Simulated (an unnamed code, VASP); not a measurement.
HgH8 in VASP and in the unnamed code

File INCAR:

```
ALGO = Normal ; EDIFF = 1E-6
EDIFFG = -0.01 ; ENCUT = 600
GGA = PE ; IBRION = 2
ISIF = 3 ; ISMEAR = 0
LASPH = True ; LCHARG = False
LREAL = False ; LWAVE = False
NELM = 60 ; NSW = 100
PREC = Accurate ; SIGMA = 0.02
```

KPOINTS

```
k-points
0
Gamma
  4 4 6
```

POSCAR

```
HgH8
1.0
    5.8485014302     -3.9422960716      0.5115707309
    5.8485014302      3.9422960716      0.5115707309
   -1.8995446664      0.0000000000      4.3916090436
Hg H
1 8
Direct
    0.3684005791      0.3684005791      0.6491701104
    0.7817851128      0.3753431124      0.2016868063
    0.8740288671      0.3843290491      0.3187138592
    0.3843290491      0.8740288671      0.3187138592
    0.3753431124      0.7817851128      0.2016868063
    0.7701713917      0.7701713917      1.0218588872
    0.0293224492      0.0293224492      0.7629248447
    0.8182344866      0.8182344866      0.9490691659
   -0.0087570079     -0.0087570079      0.6039536107
```

Input for the unnamed code:

```yaml
crystal:
  lattice:
    - [5.8485014302, -3.9422960716, 0.5115707309]
    - [5.8485014302, 3.9422960716, 0.5115707309]
    - [-1.8995446664, 0.0, 4.3916090436]
  atoms:
    - { symbol: Hg, position: [0.3684005791, 0.3684005791, 0.6491701104] }
    - { symbol: H, position: [0.7817851128, 0.3753431124, 0.2016868063] }
    - { symbol: H, position: [0.8740288671, 0.3843290491, 0.3187138592] }
    - { symbol: H, position: [0.3843290491, 0.8740288671, 0.3187138592] }
    - { symbol: H, position: [0.3753431124, 0.7817851128, 0.2016868063] }
    - { symbol: H, position: [0.7701713917, 0.7701713917, 1.0218588872] }
    - { symbol: H, position: [0.0293224492, 0.0293224492, 0.7629248447] }
    - { symbol: H, position: [0.8182344866, 0.8182344866, 0.9490691659] }
    - { symbol: H, position: [-0.0087570079, -0.0087570079, 0.6039536107] }
basis:
  ecutwfc: 420
kpoints:
  mp_grid: { grid: [4, 4, 6] }
hamiltonian:
  xc: pbe
scf:
  occupations: { method: gaussian, width: 0.02 }
output:
  forces: true
  stress: true
  eigenvalues: true
  write_density: true
  write_potential: true
  elf: true
  volumetric_format: npy
relax:
  adjacent_minimum: "off"
  f_tol: 0.01
  max_steps: 80
  cell: { stress_tol: 0.05 }
```

Change from the starting cell: species swapped into the LiO8 type (Cm, No. 8).

Alike in both runs: task relaxation of cell and atoms; functional PBE; k mesh 4 × 4 × 6; occupations gaussian, width 0.02 eV; no spin polarisation.

```csv
,VASP,unnamed code
version,VASP 6.6.1,unnamed code
potentials or method,"VASP PAW PBE potentials, release 64 (Hg, H)","scalar-relativistic, plane waves, PAW"
plane-wave cutoff (eV),600,420
valence electrons in the cell,20,28
```

|  | VASP | unnamed code | unnamed code less VASP |
| --- | --- | --- | --- |
| gap on the k mesh at the Fermi level, each at its own relaxed structure (eV) | 4.56 | 4.55 | -0.009 |
| relaxed volume (Å³/atom) | 23.35 | 23.35 | +0.006 |
| relaxed length of the cell vector where the two differ most in proportion (Å) | 4.784 | 4.785 | +0.0009 |

VASP's potentials hold 20 valence electrons a cell and the unnamed code's 28, so a difference there can come from the potentials and not from the codes.

Neither program's run includes spin-orbit coupling.

Run times:

|  | VASP | unnamed code |
| --- | --- | --- |
| wall time | not given | 19 s |
| run on | 1 core | 1 thread |
| processor | Intel Xeon 8259CL | AMD EPYC 7B13 (Zen 3) |
| launch command | `mpirun -np 1 vasp_std > vasp.out` | `dft run input.yaml --threads 1 --pin off --max-ram 2560MiB --backend cpu --events-out ev --progress --plain --runs-dir out` |

Each time is that of a single run on a shared host, so it is rough. The unnamed code's time covers its whole relaxation, of 2 steps. The unnamed code was a development build.
